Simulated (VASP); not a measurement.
The system is Si2N.

```
Si N
1.0
     2.66138    0.00000    0.00000
     0.00000    2.66138    0.00000
     0.00000    0.00000    5.08478
Si N
2 1
Direct
  0.50000 0.50000 0.27000
  0.50000 0.50000 0.73000
  0.00000 0.00000 0.00000
```

The cell was generated, and may not be a known phase.

```yaml
Program: VASP 6.6.1
Task: relaxation of cell and atoms
Functional: PBE
Potentials_or_basis: VASP PAW PBE potentials, release 64 (Si, N)
Cutoff: 600 eV
k_mesh: 7 × 7 × 4
Occupations: gaussian, width 0.2 eV
Spin: no spin polarisation
```

At the start: pressure -3.4 GPa; volume 12.01 Å³/atom.

Q: Where does the relaxation end?

A: Over 10 steps the energy falls by 86.9 meV/atom and the volume is 12.35 Å³/atom (+2.9 %); space group P4/mmm (No. 123, to 0.1 Å) before and after.

The path:
| step | energy change (eV) | largest force (eV/Å) | pressure (GPa) | volume (Å³) |
| --- | --- | --- | --- | --- |
| 1 | 0.0000 | 1.7168 | -3.43 | 36.02 |
| 2 | -0.1793 | 0.5298 | 3.48 | 34.69 |
| 3 | -0.1847 | 0.1337 | 6.86 | 34.25 |
| 4 | -0.1865 | 0.2904 | 5.65 | 34.40 |
| 5 | -0.2433 | 0.1269 | 1.71 | 36.21 |
| 6 | -0.2495 | 0.0943 | -0.43 | 37.28 |
| 7 | -0.2501 | 0.0353 | 0.07 | 37.02 |
| 8 | -0.2579 | 0.1894 | -1.35 | 37.52 |
| 9 | -0.2583 | 0.1508 | -1.11 | 37.43 |
| 10 | -0.2606 | 0.0023 | 0.44 | 37.06 |

Final structure:
```xyz
3
Lattice="2.6473 0.0000 0.0000 0.0000 2.6473 0.0000 0.0000 0.0000 5.2885" Properties=species:S:1:pos:R:3 pbc="T T T"
Si    1.3236    1.3236    1.2541
Si    1.3236    1.3236    4.0344
N     0.0000    0.0000    5.2885
```

Caveat: an odd number of electrons without spin polarisation forces a metal; a magnetic or distorted state may lie lower.

The PBE cell relaxation behind this (3 atoms in its input) took 2.2 min on one MPI rank of Intel Xeon (Emerald Rapids). The command was `mpirun -np 1 vasp_std > vasp.out`. The host was shared, so the time is rough.
